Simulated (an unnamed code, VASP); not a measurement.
Ag: VASP beside the unnamed code

```xyz
1
Lattice="0.0000 2.0009 2.0009 2.0009 0.0000 2.0009 2.0009 2.0009 0.0000" Properties=species:S:1:pos:R:3 pbc="T T T"
Ag    0.0000    0.0000    0.0000
```

Alike in both runs: functional LDA; k mesh 16 × 16 × 16; occupations gaussian, width 0.1 eV; no spin polarisation.

The unnamed code relaxed the structure, and its values are those at the end. VASP's run is a single point on that final structure, the one shown.

```csv
,VASP,unnamed code
version,VASP 6.6.1,unnamed code
potentials or method,"VASP PAW LDA potentials, release 64 (Ag), cutoff 520 eV","scalar-relativistic, plane waves, PAW"
valence electrons in the cell,11,19
```

The unnamed code gave:

```
gap on the k mesh at the Fermi level (eV) : none
pressure (GPa)                            : 0.0
```

Problem. Estimate VASP's values.

Solution. gap on the k mesh at the Fermi level (eV): none; pressure (GPa): 0.1.

LDA's correlation is that of Perdew and Zunger in VASP and of Perdew and Wang (1992) in the unnamed code. A gap of «none» marks a metal or a gap that the smearing closes. VASP's potentials hold 11 valence electrons a cell and the unnamed code's 19, so a difference there can come from the potentials and not from the codes.

Time and hardware:

- unnamed code: 1.2 s of wall time on 4 threads of an Intel Xeon 6975P-C (Granite Rapids), started by `dft run input.yaml --threads 4 --pin off --max-ram 10240MiB --backend cpu --events-out ev --progress --plain --runs-dir out`.

Each time is that of a single run on a shared host, so it is rough. The unnamed code's time covers its whole relaxation, of 4 steps. The unnamed code was a development build. These times show the scale of the cost.
